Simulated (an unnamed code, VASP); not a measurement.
Two plane-wave programs on Pt4C

```xyz
5
Lattice="2.7704 0.0000 0.0000 0.0000 3.9179 0.0000 0.0000 0.0000 21.0970" Properties=species:S:1:pos:R:3 pbc="T T T"
Pt    1.3852    1.9590    4.0000
Pt    0.0000    0.0000    5.3852
Pt    1.3852    1.9590    6.8697
Pt    0.0000    0.0000    8.0970
C     0.0000    1.9590    9.4170
```

Alike in both runs: task single point; functional PBEsol; k mesh 10 × 7 × 1; occupations gaussian, width 0.1 eV; collinear spin.

|  | VASP | unnamed code |
| --- | --- | --- |
| version | VASP 6.6.1 | unnamed code |
| potentials or method | VASP PAW PBE potentials, release 64 (Pt, C) | scalar-relativistic, plane waves, PAW |
| plane-wave cutoff (eV) | 520 | 420 |
| valence electrons in the cell | 44 | 76 |

|  | VASP | unnamed code | unnamed code less VASP |
| --- | --- | --- | --- |
| gap on the k mesh at the Fermi level (eV) | none | none | - |
| rms of the force components (eV/Å) | 1.259 | 1.264 | +0.0050 |
| net moment per atom (μB) | 0.00 | 0.00 | 0.000 |

VASP's potentials were made for PBE, not for PBEsol, and the unnamed code warns of the same on its side. Atom by atom the forces differ by 0.009 eV/Å (rms over components). A gap of «none» marks a metal or a gap that the smearing closes. The functional is the same, so the differences come from potentials, cutoffs and numerics. VASP's potentials hold 44 valence electrons a cell and the unnamed code's 76, so a difference there can come from the potentials and not from the codes. The unnamed code's warnings: seeded moment not kept.

Spin-orbit coupling is off throughout.

Cost of the runs:

- unnamed code: 66 s of wall time on 1 thread of an Arm Neoverse V2, started by `dft run input.yaml --threads 1 --pin off --max-ram 3072MiB --backend cpu --events-out ev --progress --plain --runs-dir out`.

Each time is that of a single run on a shared host, so it is rough. A time includes anything else that the run computed. The unnamed code was a development build. These times show the scale of the cost.
